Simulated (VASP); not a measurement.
# N2 in VASP: a series of runs

The runs below take N2 through single point, with LDA.

All numbers are computed with VASP 6.6.1; they aren't measurements. Logs are shortened: lines on timing, memory, paths and dates and some standing lists are left out, and cuts for length are marked.

### Step 1. The cell of the first run

The cell holds a molecule in a box, 2 atoms: a = 11.000 Å, b = 11.500 Å, c = 12.000 Å, α = 90.00°, β = 90.00°, γ = 90.00°.

### Step 2. Single point, LDA

INCAR reads:

```
PREC = Accurate
ENCUT = 520
EDIFF = 1E-6
ISMEAR = 0
SIGMA = 0.01
LREAL = False
LASPH = True
NELM = 120
ALGO = Normal
ISIF = 2
LWAVE = False
LCHARG = False
GGA = CA
NBANDS = 12
GGA_COMPAT = False
NELMDL = -8
```

KPOINTS reads:

```
Automatic mesh
0
Gamma
  1 1 1
```

POSCAR reads:

```
N
1.0
   11.0000000000      0.0000000000      0.0000000000
    0.0000000000     11.5000000000      0.0000000000
    0.0000000000      0.0000000000     12.0000000000
N
2
Direct
    0.5000000000      0.5000000000      0.4544544672
    0.5000000000      0.5000000000      0.5480455328
```

Potentials or basis: VASP PAW LDA potentials, release 64 (N).

Run with:

```
$ cat potpaw_LDA.64/N/POTCAR > POTCAR
$ mpirun -np 1 vasp_gam > vasp.out
```

OUTCAR:

```text
PREC = Accurate
   ENCUT = 520
   EDIFF = 1E-6
   ISMEAR = 0
   LREAL = False
   LASPH = True
   NELM = 120
   ISIF = 2
   GGA = CA
   NELMDL = -8

 ion  position               nearest neighbor table
   1  0.500  0.500  0.454-   2 1.12
   2  0.500  0.500  0.548-   1 1.12

  LATTYP: Found a simple orthorhombic cell.
 ALAT       =    11.0000000000
 B/A-ratio  =     1.0454545455
 C/A-ratio  =     1.0909090909

  Lattice vectors:

 A1 = (  11.0000000000,   0.0000000000,   0.0000000000)
 A2 = (   0.0000000000,  11.5000000000,   0.0000000000)
 A3 = (   0.0000000000,   0.0000000000,  12.0000000000)

Analysis of symmetry for initial positions (statically):
=====================================================================
 Subroutine PRICEL returns:
 Original cell was already a primitive cell.

 Routine SETGRP: Setting up the symmetry group for a
 simple orthorhombic supercell.

 Subroutine GETGRP returns: Found  8 space group operations
 (whereof  4 operations were pure point group operations)
 out of a pool of  8 trial point group operations.

The static configuration has the point symmetry C_2v.
 The point group associated with its full space group is D_2h.

Analysis of symmetry for dynamics (positions and initial velocities):
=====================================================================
 Subroutine PRICEL returns:
 Original cell was already a primitive cell.

 Routine SETGRP: Setting up the symmetry group for a
 simple orthorhombic supercell.

 Subroutine GETGRP returns: Found  8 space group operations
 (whereof  4 operations were pure point group operations)
 out of a pool of  8 trial point group operations.

The dynamic configuration has the point symmetry C_2v.
 The point group associated with its full space group is D_2h.

 Subroutine INISYM returns: Found  8 space group operations
 (whereof  4 operations are pure point group operations),
 and found     1 'primitive' translations

----------------------------------------------------------------------------------------

                                     Primitive cell

  volume of cell :    1518.0000

  direct lattice vectors                    reciprocal lattice vectors
    11.000000000  0.000000000  0.000000000     0.090909091  0.000000000  0.000000000
     0.000000000 11.500000000  0.000000000     0.000000000  0.086956522  0.000000000
     0.000000000  0.000000000 12.000000000     0.000000000  0.000000000  0.083333333

  length of vectors
    11.000000000 11.500000000 12.000000000     0.090909091  0.086956522  0.083333333

  position of ions in fractional coordinates (direct lattice)
     0.500000000  0.500000000  0.454454467
     0.500000000  0.500000000  0.548045533

  ion indices of the primitive-cell ions
   primitive index   ion index
                 1           1
                 2           2

----------------------------------------------------------------------------------------

 KPOINTS: Automatic mesh

Automatic generation of k-mesh.
 Grid dimensions read from file:
 generate k-points for:    1    1    1

 Generating k-lattice:

  Cartesian coordinates                     Fractional coordinates (reciprocal lattice)
     0.090909091  0.000000000  0.000000000     1.000000000  0.000000000  0.000000000
     0.000000000  0.086956522  0.000000000     0.000000000  1.000000000  0.000000000
     0.000000000  0.000000000  0.083333333     0.000000000  0.000000000  1.000000000

  Length of vectors
     0.090909091  0.086956522  0.083333333

  Shift w.r.t. Gamma in fractional coordinates (k-lattice)
     0.000000000  0.000000000  0.000000000

 Subroutine IBZKPT returns following result:
 ===========================================

 Found      1 irreducible k-points:

 Following reciprocal coordinates:
            Coordinates               Weight
  0.000000  0.000000  0.000000      1.000000
   k-points           NKPTS =      1   k-points in BZ     NKDIM =      1   number of bands    NBANDS=     12
   number of dos      NEDOS =    301   number of ions     NIONS =      2
   total plane-waves  NPLWV = 680400
   dimension x,y,z NGX =    84 NGY =   90 NGZ =   90
   dimension x,y,z NGXF=   168 NGYF=  180 NGZF=  180
   ions per type =               2
   NGX,Y,Z   is equivalent  to a cutoff of  12.70, 13.01, 12.47 a.u.
   NGXF,Y,Z  is equivalent  to a cutoff of  25.39, 26.02, 24.94 a.u.
 SYSTEM =  unknown system
   PREC   = accura    normal or accurate (medium, high low for compatibility)
   ISTART =      0    job   : 0-new  1-cont  2-samecut
   ICHARG =      2    charge: 1-file 2-atom 10-const
   ISPIN  =      1    spin polarized calculation?
   LNONCOLLINEAR =      F non collinear calculations
   LSORBIT =      F    spin-orbit coupling
   LASPH  =      T    aspherical Exc in radial PAW
   ENCUT  =  520.0 eV  38.22 Ry    6.18 a.u.  20.45 21.38 22.31*2*pi/ulx,y,z
   NELM   =    120;   NELMIN=  2; NELMDL= -8     # of ELM steps
   EDIFF  = 0.1E-05   stopping-criterion for ELM
   LREAL  =      F    real-space projection
   EDIFFG = 0.1E-04   stopping-criterion for IOM
   NSW    =      0    number of steps for IOM
   IBRION =     -1    ionic relax: 0-MD 1-quasi-New 2-CG
   NFREE  =      0    steps in history (QN), initial steepest desc. (CG)
   ISIF   =      2    stress and relaxation
   ISYM   =      2    0-nonsym 1-usesym 2-fastsym
   POTIM  = 0.5000    time-step for ionic-motion
   TEBEG  =    0.0;   TEEND  =   0.0 temperature during run
   PSTRESS=    0.0 pullay stress
   NELECT =      10.0000    total number of electrons
   NUPDOWN=      -1.0000    fix difference up-down
   EMIN   =  10.00;   EMAX   =-10.00  energy-range for DOS
   EFERMI =   0.00;   METHOD = LEGACY
   ISMEAR =     0;   SIGMA  =   0.01  broadening in eV -4-tet -1-fermi 0-gaus
   EFERMI_NEDOS =   21; number of points for ismear=-14 and -15
   IALGO  =     38    algorithm
   IMIX   =      4    mixing-type and parameters
     AMIX     =   0.40;   BMIX     =  1.00
     AMIX_MAG =   1.60;   BMIX_MAG =  1.00
  volume/ion in A,a.u.               =     759.00      5121.98
  Fermi-wavevector in a.u.,A,eV,Ry     =   0.306891  0.579940  1.281426  0.094182
  Thomas-Fermi vector in A             =   1.181261
   LORBIT       =      0    0 simple, 1 ext, 2 COOP (PROOUT), +10 PAW based schemes
   GGA     = CA    functional components
   LHFCALC =     F    Hartree Fock is set to
   AEXX    =    0.0000 exact exchange contribution
   IVDW    =     0    specifies the selected vdW correction
   LEPSILON=     F    determine dielectric tensor
   LRPA    =     F    only Hartree local field effects (RPA)
 non-spin polarized calculation
 Gauss-broadening in eV      SIGMA  =   0.01
  energy-cutoff  :      520.00
  volume of cell :     1518.00
 maximum number of plane-waves:     20458
 NGX is ok and might be reduce to    84

 number of electron      10.0000000 magnetization

 number of electron       9.9999999 magnetization

 Free energy of the ion-electron system (eV)
  ---------------------------------------------------
  ext. energy  EPLUGINS =         0.00000000
  ---------------------------------------------------
  free energy    TOTEN  =       -17.46028457 eV

  energy without entropy =      -17.46028457  energy(sigma->0) =      -17.46028457

 E-fermi : -10.1602     XC(G=0):  -0.3975

 val. band max:      -10.2551766373   @ k =   0.0000   0.0000   0.0000
 cond. band min:      -2.4151241078   @ k =   0.0000   0.0000   0.0000
 fundamental gap:      7.8400525295
 Fermi energy:       -10.1602420641

 k-point     1 :       0.0000    0.0000    0.0000
  band No.  band energies     occupation
      1     -27.9579      2.00000
      2     -13.4669      2.00000
      3     -11.6243      2.00000
      4     -11.6242      2.00000
      5     -10.2552      2.00000
      6      -2.4151      0.00000
      7      -2.4151      0.00000
      8      -0.1315      0.00000
      9       0.8703      0.00000
     10       0.8711      0.00000
     11       0.9128      0.00000
     12       1.0010      0.00000

------------------------ aborting loop because EDIFF is reached ----------------------------------------

  FORCE on cell =-STRESS in cart. coord.  units (eV):
  Direction    XX          YY          ZZ          XY          YZ          ZX
  --------------------------------------------------------------------------------------
  -------------------------------------------------------------------------------------
  Total       -0.0338454     -0.0347929     -3.2425378      0.0000000      0.0000000      0.0000000
  in kB       -0.0357222     -0.0367223     -3.4223456      0.0000000      0.0000000      0.0000000
  external PRESSURE =      -1.1649300 kB  Pullay stress =       0.0000000 kB

 VOLUME and BASIS-vectors are now :
 -----------------------------------------------------------------------------
  energy-cutoff  :      520.00
  volume of cell :     1518.00
      direct lattice vectors                 reciprocal lattice vectors
    11.000000000  0.000000000  0.000000000     0.090909091  0.000000000  0.000000000
     0.000000000 11.500000000  0.000000000     0.000000000  0.086956522  0.000000000
     0.000000000  0.000000000 12.000000000     0.000000000  0.000000000  0.083333333

 POSITION                                       TOTAL-FORCE (eV/Angst)
 -----------------------------------------------------------------------------------
      5.50000      5.75000      5.45345         0.000000      0.000000      2.861058
      5.50000      5.75000      6.57655         0.000000      0.000000     -2.861058
 -----------------------------------------------------------------------------------
    total drift:                                0.000000     -0.000000     -0.000017

  FREE ENERGIE OF THE ION-ELECTRON SYSTEM (eV)
  ---------------------------------------------------
  free  energy   TOTEN  =       -17.4602845686 eV

  energy  without entropy=      -17.4602845686  energy(sigma->0) =      -17.46028457
```

It took 52 s on 1 thread of Intel Xeon 8481C, shared host; peak memory 0.68 GiB.

Results:

```yaml
Free_energy: -17.4603 eV
Largest_force: 2.861 eV/Å
Gap_between_the_frontier_levels: 7.84 eV
```

Forces on the atoms (eV/Å):
```
N    0.000  0.000  2.861
N    0.000  0.000 -2.861
```

Levels at points of the mesh, in eV from the valence-band top:
```
           k point  band 3  band 4  band 5  band 6  band 7  band 8
(0.00, 0.00, 0.00)   -1.37   -1.37    0.00    7.84    7.84   10.12
```

Caveat: the standard files for N, O and F lose accuracy on very short bonds.

### Step 3. Single point, LDA

INCAR reads:

```
SYSTEM = N
PREC = Accurate
ENCUT = 520
EDIFF = 1E-6
ISMEAR = 0
SIGMA = 0.01
LREAL = .False.
LASPH = .True.
NELM = 120
ALGO = Normal
ISIF = 2
LWAVE = .False.
LCHARG = .False.
GGA = CA
NBANDS = 12
GGA_COMPAT = .False.
NELMDL = -8
```

KPOINTS reads:

```
Automatic mesh
0
Gamma
  1 1 1
  0 0 0
```

Changes to POSCAR since step 2:

```diff
@@ -9,2 +9,2 @@
     0.5000000000      0.5000000000      0.4544544672
-    0.5000000000      0.5000000000      0.5480455328
+    0.5000000000      0.5000000000      0.5467955328
```

Potentials or basis: VASP PAW LDA potentials, release 64 (N).

Run with:

```
$ cat potpaw_LDA.64/N/POTCAR > POTCAR
$ mpirun -np 1 vasp_gam > vasp.out
```

Run time: 54 s. Hardware: 1 thread of Intel Xeon 8481C, shared host; peak memory 0.68 GiB.

Results (log left out):

```yaml
Free_energy: -17.4879 eV
Largest_force: 0.780 eV/Å
Gap_between_the_frontier_levels: 8.02 eV
```

Forces on the atoms (eV/Å):
```
N    0.000  0.000  0.780
N    0.000  0.000 -0.780
```

Levels at points of the mesh, in eV from the valence-band top:
```csv
k point,band 1,band 2,band 3,band 4,band 5,band 6,band 7,band 8,band 9,band 10
"(0.00, 0.00, 0.00)",-17.92,-3.10,-1.48,-1.48,0.00,8.02,8.02,10.14,11.14,11.14
```

Caveat: the standard files for N, O and F lose accuracy on very short bonds.
